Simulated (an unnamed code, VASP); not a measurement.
## CO in VASP and in the unnamed code

File INCAR:

```
PREC     = Accurate       # precision mode
ENCUT    = 1000           # plane-wave cutoff, eV
EDIFF    = 1E-6           # SCF threshold, eV
ISMEAR   = 0              # smearing method
SIGMA    = 0.05           # smearing width, eV
LREAL    = F              # projectors in reciprocal space
LASPH    = T              # aspherical terms in the spheres
NELM     = 120            # most SCF steps
ALGO     = Normal         # electronic algorithm
ISIF     = 2              # what is computed and relaxed
LWAVE    = F              # write WAVECAR
LCHARG   = F              # write CHGCAR
LDIPOL   = T            
IDIPOL   = 3            
DIPOL    = 0.5 0.5 0.668
GGA      = PE             # functional
IVDW     = 12             # dispersion correction
NBANDS   = 12             # bands
GGA_COMPAT= F            
NELMDL   = -8
```

File KPOINTS:

```
Automatic mesh
0
Gamma
  2 2 1
```

File POSCAR:

```
CO
1.0
    7.6671877233      0.0000000000      0.0000000000
    0.0000000000      7.6671877233      0.0000000000
    0.0000000000      0.0000000000     28.7779408436
C O
1 1
Direct
    0.6643287802      0.7647505295      0.6556004275
    0.7394822165      0.6745984093      0.6795183833
```

Input for the unnamed code:

```yaml
crystal:
  lattice:
    - [7.6671877233, 0.0, 0.0]
    - [0.0, 7.6671877233, 0.0]
    - [0.0, 0.0, 28.7779408436]
  atoms:
    - { symbol: C, position: [0.6643287802, 0.7647505295, 0.6556004275] }
    - { symbol: O, position: [0.7394822165, 0.6745984093, 0.6795183833] }
basis:
  ecutwfc: 420
kpoints:
  mp_grid: { grid: [2, 2, 1] }
hamiltonian:
  xc: pbe
  dispersion: d3bj
scf:
  occupations: { method: gaussian, width: 0.05 }
output:
  forces: true
  eigenvalues: true
  write_density: true
  volumetric_format: npy
efield:
  axis: 3
  dipole_correction: true
  ramp_width: 0.04
```

Alike in both runs: task single point; functional PBE; dispersion D3(BJ); k mesh 2 × 2 × 1; occupations gaussian, width 0.05 eV; no spin polarisation.

|  | VASP | unnamed code |
| --- | --- | --- |
| version | VASP 6.6.1 | unnamed code |
| potentials or method | VASP PAW PBE potentials, release 64 (C_h, O_h) | scalar-relativistic, plane waves, PAW |
| plane-wave cutoff (eV) | 1000 | 420 |
| valence electrons in the cell | 10 | 10 |

The unnamed code gave:

```
gap on the k mesh at the Fermi level (eV) : 6.98
rms of the force components (eV/Å)        : 0.150
```

Task: What did VASP give for the same quantities?

Result: gap on the k mesh at the Fermi level (eV): 7.00; rms of the force components (eV/Å): 0.173.

Atom by atom the forces differ by 0.024 eV/Å (rms over components).

Cost of the runs:

|  | VASP | unnamed code |
| --- | --- | --- |
| wall time | not given | 1.8 s |
| run on | 1 core | 4 threads |
| processor | Intel Xeon 6975P-C (Granite Rapids) | Intel Xeon Platinum 8488C (Sapphire Rapids) |
| launch command | `mpirun -np 1 vasp_std > vasp.out` | `dft run input.yaml --threads 4 --pin off --max-ram 10240MiB --backend cpu --events-out ev --progress --plain --runs-dir out` |

Each run was timed once on a shared host, so it is rough. A time includes anything else that the run computed. The unnamed code was a development build.
